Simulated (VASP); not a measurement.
Set up this calculation in VASP 6.6.1, as the native input.

| Property | Result |
| --- | --- |
| Task | single point |
| Functional | PBE |
| Potentials or basis | VASP PAW PBE potentials, release 64 (Ba_sv, Cl, Zn, Sb_d_GW) |
| Cutoff | 500 eV |
| k mesh | 4 × 4 × 2 |
| Occupations | fermi-dirac, width 0.1 eV |
| Spin | no spin polarisation |
| Dipole correction | no |
| Further INCAR settings | ALGO = Normal; EDIFF = 1e-06; NBANDS = 54 |

The structure of BaZnSbCl lies in POSCAR:

```
BaZnSbCl
1.0
    4.7021810000      0.0000000000      0.0000000000
    0.0000000000      4.7021810000      0.0000000000
    0.0000000000      0.0000000000     10.3602020000
Ba Cl Zn Sb
2 2 2 2
Direct
    0.7500000000      0.7500000000      0.3507900000
    0.2500000000      0.2500000000      0.6492100000
    0.2500000000      0.7500000000      0.5000000000
    0.7500000000      0.2500000000      0.5000000000
    0.2500000000      0.7500000000      0.0000000000
    0.7500000000      0.2500000000      0.0000000000
    0.2500000000      0.2500000000      0.1660400000
    0.7500000000      0.7500000000      0.8339600000
```

The input as run:

INCAR

```
ALGO = Normal ; EDIFF = 1E-6
ENCUT = 500 ; GGA = PE
GGA_COMPAT = False ; ISIF = 2
ISMEAR = -1 ; LASPH = True
LCHARG = True ; LELF = True
LREAL = False ; LVHAR = True
LWAVE = False ; NBANDS = 54
NELM = 120 ; PREC = Accurate
SIGMA = 0.1
```

KPOINTS

```
k-points
0
Gamma
  4 4 2
```

Potentials or basis: VASP PAW PBE potentials, release 64 (Ba_sv, Cl, Zn, Sb_d_GW).

The run is started by

```bash
$ cat potpaw_PBE.64/Ba_sv/POTCAR potpaw_PBE.64/Cl/POTCAR potpaw_PBE.64/Zn/POTCAR potpaw_PBE.64/Sb_d_GW/POTCAR > POTCAR
$ mpirun -np 1 vasp_std > vasp.out
```

Results of the run:

The pressure is 4.5 GPa. The largest force is 3.382 eV/Å. The band gap on the k mesh is zero (bands 44 and 45 overlap by 0.07 eV).

Caveat: the cell stands under pressure; semilocal functionals underestimate gaps, and a narrow one can read as zero; spin-orbit coupling is left out, which moves the levels of the heavy elements; forces of over 1 eV/Å act on the atoms, so gaps and moduli don't describe the material at rest.

Run time: 110 s on 1 thread of Intel(R) Xeon(R) 6975P-C (Granite Rapids), with other jobs on the host, peak memory 0.4 GiB.
